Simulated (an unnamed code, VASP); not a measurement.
One calculation of In, two programs

The input POSCAR:

```
In
1.0
   -1.6297352700      1.6297352700      2.4928993500
    1.6297352700     -1.6297352700      2.4928993500
    1.6297352700      1.6297352700     -2.4928993500
In
1
Direct
    0.0000000000      0.0000000000      0.0000000000
```

INCAR.step1

```
  PREC = Accurate
  ENCUT = 520
  ISMEAR = -1
  SIGMA = 0.03
  LREAL = False
  LASPH = True
  NELM = 80
  NBANDS = 12
  GGA = PE
  ALGO = Normal
  EDIFF = 1E-4
  LWAVE = True
  LCHARG = False
```

File INCAR.step2:

```
  PREC = Accurate
  ENCUT = 520
  EDIFF = 1E-8
  ISMEAR = -1
  SIGMA = 0.03
  LREAL = False
  LASPH = True
  NELM = 80
  ALGO = Normal
  ISIF = 2
  LWAVE = False
  LCHARG = False
  METAGGA = R2SCAN
  LMIXTAU = True
  LEFG = True
  NBANDS = 12
  ISTART = 1
```

The input KPOINTS:

```
regular mesh
0
Gamma
  14 14 14
```

Input for the unnamed code:

```yaml
crystal:
  lattice:
    - [-1.62973527, 1.62973527, 2.49289935]
    - [1.62973527, -1.62973527, 2.49289935]
    - [1.62973527, 1.62973527, -2.49289935]
  atoms:
    - { symbol: In, position: [0.0, 0.0, 0.0] }
kpoints:
  mp_grid: { grid: [14, 14, 14] }
  band_path:
    path:
      - [0.0, 0.0, 0.0]
      - [0.0, 0.0, 0.5]
      - [0.25, 0.25, 0.25]
      - [0.0, 0.5, 0.0]
      - [0.0, 0.0, 0.0]
      - [0.5, 0.5, -0.5]
      - [0.3568475698, 0.6431524302, -0.3568475698]
      - [-0.3568475698, 0.3568475698, 0.3568475698]
      - [0.0, 0.0, 0.0]
    npoints: 14
scf:
  occupations: { method: fermi_dirac, width: 0.03 }
hamiltonian:
  xc: r2scan
  pseudopotentials: { kind: paw }
output:
  forces: true
  stress: true
  eigenvalues: true
  efg: { contact_densities: true }
  populations: true
  bader: true
  dos: { projected: true, de: 0.2, e_range: [-14, 8] }
  write_density: true
  write_potential: true
  elf: true
  volumetric_format: npy
```

Alike in both runs: task electric field gradients; functional r2SCAN; k mesh 14 × 14 × 14; occupations fermi-dirac, width 0.03 eV; no spin polarisation.

|  | VASP | unnamed code |
| --- | --- | --- |
| version | VASP 6.6.1 | unnamed code |
| potentials or method | VASP PAW PBE potentials, release 64 (In_d) | PAW with the unnamed code's default frozen-core files, scalar-relativistic |
| plane-wave cutoff (eV) | 520 | 500 |
| valence electrons in the cell | 13 | 13 |

VASP gave:

* pressure (GPa): -0.4
* traceless stress, the component that is largest in VASP (GPa): 0.34
* size of Vzz on the site where it differs most (V/Å²): 27.7

Problem. What did the unnamed code give for the same quantities?

Solution. Pressure (GPa): -0.4; traceless stress, the component that is largest in VASP (GPa): 0.34; size of Vzz on the site where it differs most (V/Å²): 28.5.

VASP's potentials were made for PBE, not for r2SCAN.

How long it took:

|  | unnamed code | VASP |
| --- | --- | --- |
| wall time | 18 s | not given |
| run on | 1 thread | 1 core |
| processor | Arm Neoverse V1 | Intel Xeon Platinum 8488C (Sapphire Rapids) |
| launch command | `dft run input.yaml --threads 1 --pin off --max-ram 2048MiB --backend cpu --events-out ev --progress --plain --runs-dir out` | `mpirun -np 1 vasp_std > vasp.out` |

Each time is that of a single run on a host shared with other jobs, which can slow it. A run may also have computed things that aren't shown. The unnamed code was a development build.
